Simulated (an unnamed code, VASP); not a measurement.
**One calculation of Al16HO24, two programs**

```xyz
41
Lattice="-11.7928 0.0000 0.0000 0.0000 -5.8150 0.0000 -1.3644 0.0000 5.4469" Properties=species:S:1:pos:R:3 pbc="T T T"
Al   -7.2529   -1.4139    1.0722
Al   -5.9014   -1.4524    4.3060
Al  -10.3838   -1.4760    1.7318
Al   -2.8128   -1.4600    3.6887
Al   -1.3586    0.0009    1.0744
Al  -11.8495    0.0008    4.2727
Al   -4.4345    0.0008    1.6930
Al   -8.6839    0.0009    3.6895
Al   -7.2530   -4.3991    1.0722
Al   -5.9015   -4.3610    4.3060
Al  -10.3839   -4.3372    1.7319
Al   -2.8128   -4.3533    3.6887
Al   -1.3720   -2.9066    1.0849
Al  -11.8189   -2.9067    4.3209
Al   -4.4843   -2.9066    1.6891
Al   -8.6680   -2.9064    3.6756
O    -9.0089   -1.4739    4.7960
O    -4.1008   -1.4578    0.5607
O   -12.7673   -1.4616    4.0211
O    -0.4166   -1.4549    1.3723
O    -4.6205   -1.4561    3.0502
O    -8.5456   -1.4707    2.3464
O    -3.1342    0.0008    4.8190
O   -10.1066    0.0008    0.5594
O    -6.8507    0.0007    4.0204
O    -6.2343    0.0010    1.3866
O   -10.5377    0.0008    3.0554
O    -2.6247    0.0008    2.3416
O    -9.0086   -4.3390    4.7958
O    -4.1008   -4.3555    0.5607
O   -12.7673   -4.3519    4.0210
O    -0.4167   -4.3582    1.3723
O    -4.6205   -4.3573    3.0502
O    -8.5457   -4.3426    2.3466
O    -3.1385   -2.9066    4.8274
O   -10.0360   -2.9067    0.5751
O    -6.8362   -2.9067    4.0120
O    -6.3225   -2.9066    1.3523
O   -10.5480   -2.9066    3.0580
O    -2.6399   -2.9066    2.3442
H    -9.9004    0.0014    6.1020
```

Alike in both runs: functional PBE; k mesh 1 × 3 × 3; occupations fermi-dirac, width 0.05 eV; collinear spin.

The unnamed code relaxed the structure, and its values are those at the end. VASP's run is a single point on that final structure, the one shown.

|  | VASP | unnamed code |
| --- | --- | --- |
| version | VASP 6.6.1 | unnamed code |
| potentials or method | VASP PAW PBE potentials, release 64 (Al, O, H) | scalar-relativistic, plane waves, PAW |
| plane-wave cutoff (eV) | 520 | 420 |
| valence electrons in the cell | 193 | 193 |

```tsv
	VASP	unnamed code	unnamed code less VASP
rms of the force components (eV/Å)	0.008	0.006	-0.0015
net moment per atom (μB)	0.02	0.02	0.000
size of the moment on the site where the two differ most (μB)	0.26	0.33	+0.078
```

Site moments also hang on the region over which each program counts them. The functional is the same, so the differences come from potentials, cutoffs and numerics.

Cost of the runs:

|  | unnamed code | VASP |
| --- | --- | --- |
| wall time | 130 s | not given |
| run on | 4 threads | 1 core |
| processor | Arm Neoverse V2 | Intel Xeon 6975P-C (Granite Rapids) |
| launch command | `dft run input.yaml --threads 4 --pin off --max-ram 10240MiB --backend cpu --events-out ev --progress --plain --runs-dir out` | `mpirun -np 1 vasp_std > vasp.out` |

Each run was timed once on a host shared with other jobs, which can slow it. The unnamed code's time covers its whole relaxation, of 11 steps. The unnamed code was a development build. These times show the scale of the cost.
